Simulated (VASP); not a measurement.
# Ce (Im-3m) in VASP: a series of runs

The runs below take Ce through single point, with PBE.

All numbers are computed with VASP 6.6.1; they aren't measurements. Logs are shortened: lines on timing, memory, paths and dates and some standing lists are left out, and cuts for length are marked.

## (1) The cell of the first run

Symmetry: Im-3m, No. 229, cubic system. Conventional cell: a = 3.741 Å, b = 3.741 Å, c = 3.741 Å, α = 90.00°, β = 90.00°, γ = 90.00°. Within 4.3 Å of Ce (site symmetry m-3m) lie 14 Ce at 3.24 to 3.74 Å.

This isn't the form of Ce at room conditions, which is fcc.

## (2) Single point, PBE

INCAR reads:

```
SYSTEM = Ce
PREC = Accurate
ENCUT = 520
EDIFF = 1E-6
ISMEAR = -1
SIGMA = 0.06122561905347299
LREAL = .False.
LASPH = .True.
NELM = 100
ALGO = Normal
ISIF = 2
LWAVE = .False.
LCHARG = .False.
GGA = PE
NBANDS = 12
```

KPOINTS reads:

```
Automatic mesh
0
Gamma
  40 40 40
  0 0 0
```

POSCAR reads:

```
Ce
1.0
   -1.8705493729      1.8705493729      1.8705493729
    1.8705493729     -1.8705493729      1.8705493729
    1.8705493729      1.8705493729     -1.8705493729
Ce
1
Direct
    0.0000000000      0.0000000000      0.0000000000
```

Potentials or basis: VASP PAW PBE potentials, release 64 (Ce).

On the command line:

```sh
cat potpaw_PBE.64/Ce/POTCAR > POTCAR
mpirun -np 1 vasp_std > vasp.out
```

OUTCAR:

```text
SYSTEM = Ce
   PREC = Accurate
   ENCUT = 520
   EDIFF = 1E-6
   ISMEAR = -1
   LREAL = .False.
   LASPH = .True.
   NELM = 100
   ISIF = 2
   GGA = PE

 ion  position               nearest neighbor table
   1  0.000  0.000  0.000-

  LATTYP: Found a body centered cubic cell.
 ALAT       =     3.7410987458

  Lattice vectors:

 A1 = (  -1.8705493729,   1.8705493729,   1.8705493729)
 A2 = (   1.8705493729,  -1.8705493729,   1.8705493729)
 A3 = (   1.8705493729,   1.8705493729,  -1.8705493729)

Analysis of symmetry for initial positions (statically):
=====================================================================
 Subroutine PRICEL returns:
 Original cell was already a primitive cell.

 Routine SETGRP: Setting up the symmetry group for a
 body centered cubic supercell.

 Subroutine GETGRP returns: Found 48 space group operations
 (whereof 48 operations were pure point group operations)
 out of a pool of 48 trial point group operations.

The static configuration has the point symmetry O_h .

Analysis of symmetry for dynamics (positions and initial velocities):
=====================================================================
 Subroutine PRICEL returns:
 Original cell was already a primitive cell.

 Routine SETGRP: Setting up the symmetry group for a
 body centered cubic supercell.

 Subroutine GETGRP returns: Found 48 space group operations
 (whereof 48 operations were pure point group operations)
 out of a pool of 48 trial point group operations.

The dynamic configuration has the point symmetry O_h .

 Subroutine INISYM returns: Found 48 space group operations
 (whereof 48 operations are pure point group operations),
 and found     1 'primitive' translations

----------------------------------------------------------------------------------------

                                     Primitive cell

  volume of cell :      26.1799

  direct lattice vectors                    reciprocal lattice vectors
    -1.870549373  1.870549373  1.870549373     0.000000000  0.267301151  0.267301151
     1.870549373 -1.870549373  1.870549373     0.267301151  0.000000000  0.267301151
     1.870549373  1.870549373 -1.870549373     0.267301151  0.267301151  0.000000000

  length of vectors
     3.239886552  3.239886552  3.239886552     0.378020913  0.378020913  0.378020913

  position of ions in fractional coordinates (direct lattice)
     0.000000000  0.000000000  0.000000000

  ion indices of the primitive-cell ions
   primitive index   ion index
                 1           1

----------------------------------------------------------------------------------------

 KPOINTS: Automatic mesh

Automatic generation of k-mesh.
 Grid dimensions read from file:
 generate k-points for:   40   40   40

 Generating k-lattice:

  Cartesian coordinates                     Fractional coordinates (reciprocal lattice)
     0.000000000  0.006682529  0.006682529     0.025000000  0.000000000  0.000000000
     0.006682529  0.000000000  0.006682529     0.000000000  0.025000000  0.000000000
     0.006682529  0.006682529  0.000000000     0.000000000  0.000000000  0.025000000

  Length of vectors
     0.009450523  0.009450523  0.009450523

  Shift w.r.t. Gamma in fractional coordinates (k-lattice)
     0.000000000  0.000000000  0.000000000

 Subroutine IBZKPT returns following result:
 ===========================================

 Found   1661 irreducible k-points:

 Following reciprocal coordinates:
            Coordinates               Weight
  0.000000  0.000000  0.000000      1.000000
  0.025000  0.000000  0.000000     12.000000
  0.050000  0.000000  0.000000     12.000000
  0.075000  0.000000  0.000000     12.000000
  0.100000  0.000000  0.000000     12.000000
  0.125000  0.000000  0.000000     12.000000
[... 16 lines left out ...]
  0.050000  0.025000 -0.000000     48.000000
  0.075000  0.025000  0.000000     48.000000
 [... further k-points ...]
   k-points           NKPTS =   1661   k-points in BZ     NKDIM =   1661   number of bands    NBANDS=     12
   number of dos      NEDOS =    301   number of ions     NIONS =      1
   total plane-waves  NPLWV =  13824
   dimension x,y,z NGX =    24 NGY =   24 NGZ =   24
   dimension x,y,z NGXF=    48 NGYF=   48 NGZF=   48
   ions per type =               1
   NGX,Y,Z   is equivalent  to a cutoff of  12.31, 12.31, 12.31 a.u.
   NGXF,Y,Z  is equivalent  to a cutoff of  24.63, 24.63, 24.63 a.u.
 SYSTEM =  Ce
   PREC   = accura    normal or accurate (medium, high low for compatibility)
   ISTART =      0    job   : 0-new  1-cont  2-samecut
   ICHARG =      2    charge: 1-file 2-atom 10-const
   ISPIN  =      1    spin polarized calculation?
   LNONCOLLINEAR =      F non collinear calculations
   LSORBIT =      F    spin-orbit coupling
   LASPH  =      T    aspherical Exc in radial PAW
   ENCUT  =  520.0 eV  38.22 Ry    6.18 a.u.   6.02  6.02  6.02*2*pi/ulx,y,z
   NELM   =    100;   NELMIN=  2; NELMDL= -5     # of ELM steps
   EDIFF  = 0.1E-05   stopping-criterion for ELM
   LREAL  =      F    real-space projection
   EDIFFG = 0.1E-04   stopping-criterion for IOM
   NSW    =      0    number of steps for IOM
   IBRION =     -1    ionic relax: 0-MD 1-quasi-New 2-CG
   NFREE  =      0    steps in history (QN), initial steepest desc. (CG)
   ISIF   =      2    stress and relaxation
   ISYM   =      2    0-nonsym 1-usesym 2-fastsym
   POTIM  = 0.5000    time-step for ionic-motion
   TEBEG  =    0.0;   TEEND  =   0.0 temperature during run
   PSTRESS=    0.0 pullay stress
   NELECT =      12.0000    total number of electrons
   NUPDOWN=      -1.0000    fix difference up-down
   EMIN   =  10.00;   EMAX   =-10.00  energy-range for DOS
   EFERMI =   0.00;   METHOD = LEGACY
   ISMEAR =    -1;   SIGMA  =   0.06  broadening in eV -4-tet -1-fermi 0-gaus
   EFERMI_NEDOS =   21; number of points for ismear=-14 and -15
   IALGO  =     38    algorithm
   IMIX   =      4    mixing-type and parameters
     AMIX     =   0.40;   BMIX     =  1.00
     AMIX_MAG =   1.60;   BMIX_MAG =  1.00
  volume/ion in A,a.u.               =      26.18       176.67
  Fermi-wavevector in a.u.,A,eV,Ry     =   1.262252  2.385310 21.677893  1.593280
  Thomas-Fermi vector in A             =   2.395670
   LORBIT       =      0    0 simple, 1 ext, 2 COOP (PROOUT), +10 PAW based schemes
   GGA     = PE    functional components
   LHFCALC =     F    Hartree Fock is set to
   AEXX    =    0.0000 exact exchange contribution
   IVDW    =     0    specifies the selected vdW correction
   LEPSILON=     F    determine dielectric tensor
   LRPA    =     F    only Hartree local field effects (RPA)
 non-spin polarized calculation
  energy-cutoff  :      520.00
  volume of cell :       26.18
 maximum number of plane-waves:       721
   NGX = 13   NGY = 13   NGZ = 13

 number of electron      12.0000000 magnetization

 Free energy of the ion-electron system (eV)
  ---------------------------------------------------
  ext. energy  EPLUGINS =         0.00000000
  ---------------------------------------------------
  free energy    TOTEN  =        -5.71761972 eV

  energy without entropy =       -5.66873206  energy(sigma->0) =       -5.69317589

 E-fermi :   9.3806     XC(G=0): -11.3456

 val. band max:        9.3799880622   @ k =  -0.2000   0.2000   0.0500
 cond. band min:       9.3807144037   @ k =  -0.4750   0.4750   0.1500
 fundamental gap:      0.0007263415
 Fermi energy:         9.3806428334

 k-point     1 :       0.0000    0.0000    0.0000
  band No.  band energies     occupation
      1     -25.2953      2.00000
      2      -6.3957      2.00000
      3      -6.3957      2.00000
      4      -6.3957      2.00000
      5       6.6722      2.00000
      6       9.4981      0.25605
      7       9.4981      0.25605
      8       9.4981      0.25605
      9      10.4235      0.00000
     10      10.4235      0.00000
     11      10.4235      0.00000
     12      10.6859      0.00000

 k-point     2 :       0.0250    0.0000    0.0000
  band No.  band energies     occupation
      1     -25.2919      2.00000
      2      -6.4177      2.00000
      3      -6.4019      2.00000
      4      -6.3961      2.00000
      5       6.7037      2.00000
      6       9.4909      0.28369
      7       9.4961      0.26328
      8       9.4985      0.25464
      9      10.4140      0.00000
     10      10.4159      0.00000
     11      10.4213      0.00000
     12      10.6590      0.00000

 k-point     3 :       0.0500    0.0000    0.0000
  band No.  band energies     occupation
      1     -25.2821      2.00000
      2      -6.4827      2.00000
      3      -6.4200      2.00000
      4      -6.3974      2.00000
      5       6.7962      2.00000
      6       9.4695      0.37958
      7       9.4902      0.28619
      8       9.4997      0.25042
      9      10.3881      0.00000
     10      10.3909      0.00000
     11      10.4151      0.00000
     12      10.6077      0.00000
[... 286 lines left out ...]
 k-point    23 :       0.0500    0.0250   -0.0000
  band No.  band energies     occupation
      1     -25.2723      2.00000
      2      -6.5475      2.00000
      3      -6.4302      2.00000
      4      -6.4050      2.00000
      5       6.8859      2.00000
      6       9.4521      0.47496
      7       9.4759      0.34838
      8       9.5058      0.22915
      9      10.3524      0.00000
     10      10.3827      0.00000
     11      10.4050      0.00000
     12      10.5766      0.00000

 k-point    24 :       0.0750    0.0250    0.0000
  band No.  band energies     occupation
      1     -25.2532      2.00000
      2      -6.6698      2.00000
      3      -6.4651      2.00000
      4      -6.4078      2.00000
      5       7.0565      2.00000
      6       9.4128      0.74291
      7       9.4626      0.41571
      8       9.5096      0.21710
      9      10.3039      0.00000
     10      10.3438      0.00000
     11      10.3938      0.00000
     12      10.5464      0.00000

 [... further k-points ...]

------------------------ aborting loop because EDIFF is reached ----------------------------------------

  FORCE on cell =-STRESS in cart. coord.  units (eV):
  Direction    XX          YY          ZZ          XY          YZ          ZX
  --------------------------------------------------------------------------------------
  -------------------------------------------------------------------------------------
  Total        0.2073616      0.2073616      0.2073616      0.0000000      0.0000000     -0.0000000
  in kB       12.6902867     12.6902867     12.6902867      0.0000000      0.0000000     -0.0000000
  external PRESSURE =      12.6902867 kB  Pullay stress =       0.0000000 kB

 VOLUME and BASIS-vectors are now :
 -----------------------------------------------------------------------------
  energy-cutoff  :      520.00
  volume of cell :       26.18
      direct lattice vectors                 reciprocal lattice vectors
    -1.870549373  1.870549373  1.870549373     0.000000000  0.267301151  0.267301151
     1.870549373 -1.870549373  1.870549373     0.267301151  0.000000000  0.267301151
     1.870549373  1.870549373 -1.870549373     0.267301151  0.267301151  0.000000000

 POSITION                                       TOTAL-FORCE (eV/Angst)
 -----------------------------------------------------------------------------------
      0.00000      0.00000      0.00000         0.000000      0.000000      0.000000
 -----------------------------------------------------------------------------------
    total drift:                                0.000000      0.000000      0.000000

  FREE ENERGIE OF THE ION-ELECTRON SYSTEM (eV)
  ---------------------------------------------------
  free  energy   TOTEN  =        -5.7176197207 eV

  energy  without entropy=       -5.6687320571  energy(sigma->0) =       -5.69317589
```

It took 3.7 min on 1 thread of Intel Xeon 6975P-C (Granite Rapids), shared host; peak memory 0.7 GiB.

What came out:

```yaml
Free_energy: -5.7176 eV
Pressure: 1.3 GPa
Band_gap_on_the_k_mesh: zero (bands 6 and 7 overlap by 1.13 eV)
```

Caveat: spin-orbit coupling is left out, which moves the levels of the heavy elements; semilocal functionals describe open f shells poorly, which spoils levels, moments and volumes.

## (3) Single point, PBE

This run uses another cell than the first one, of 26.73 Å³/atom.

INCAR reads:

```
SYSTEM = Ce
PREC     = Accurate       ! precision mode
ENCUT    = 520            ! plane-wave cutoff, eV
EDIFF    = 1E-7           ! SCF threshold, eV
ISMEAR   = -1             ! smearing method
SIGMA    = 0.06122561905347299 ! smearing width, eV
LREAL    = .False.        ! projectors in reciprocal space
LASPH    = .True.         ! aspherical terms in the spheres
NELM     = 100            ! most SCF steps
ALGO     = Normal         ! electronic algorithm
ISIF     = 2              ! what is computed and relaxed
LWAVE    = .False.        ! write WAVECAR
LCHARG   = .True.         ! write CHGCAR
GGA      = PE             ! functional
LELF     = .True.         ! ELF
LVHAR    = .True.       
NBANDS   = 12             ! bands
```

KPOINTS is that of step 2.

POSCAR reads:

```
Ce
1.0
   -1.8834501211      1.8834501211      1.8834501211
    1.8834501211     -1.8834501211      1.8834501211
    1.8834501211      1.8834501211     -1.8834501211
Ce
1
Direct
    0.0000000000      0.0000000000      0.0000000000
```

Potentials or basis: VASP PAW PBE potentials, release 64 (Ce).

On the command line:

```sh
cat potpaw_PBE.64/Ce/POTCAR > POTCAR
mpirun -np 1 vasp_std > vasp.out
```

It took 3.9 min on 1 thread of Intel Xeon 6975P-C (Granite Rapids), shared host; peak memory 0.72 GiB.

The run converged. Its results:

- Free energy: -5.7214 eV
- Pressure: 0.6 GPa
- Band gap on the k mesh: zero (bands 6 and 7 overlap by 1.09 eV)

Levels at points of the mesh, in eV from the Fermi level:
```csv
k point,band 4,band 5,band 6,band 7,band 8,band 9
"(0.00, 0.00, 0.00)",-15.85,-2.77,0.12,0.12,0.12,1.01
"(0.50, 0.00, 0.00)",-15.92,-2.19,-0.43,0.18,0.41,0.58
"(0.50, 0.50, 0.50)",-17.68,-2.72,-2.72,0.29,0.60,0.60
```

Caveat: spin-orbit coupling is left out, which moves the levels of the heavy elements; semilocal functionals describe open f shells poorly, which spoils levels, moments and volumes. Spin polarisation is off, so any magnetic state and its effect on volume and gap are missing.
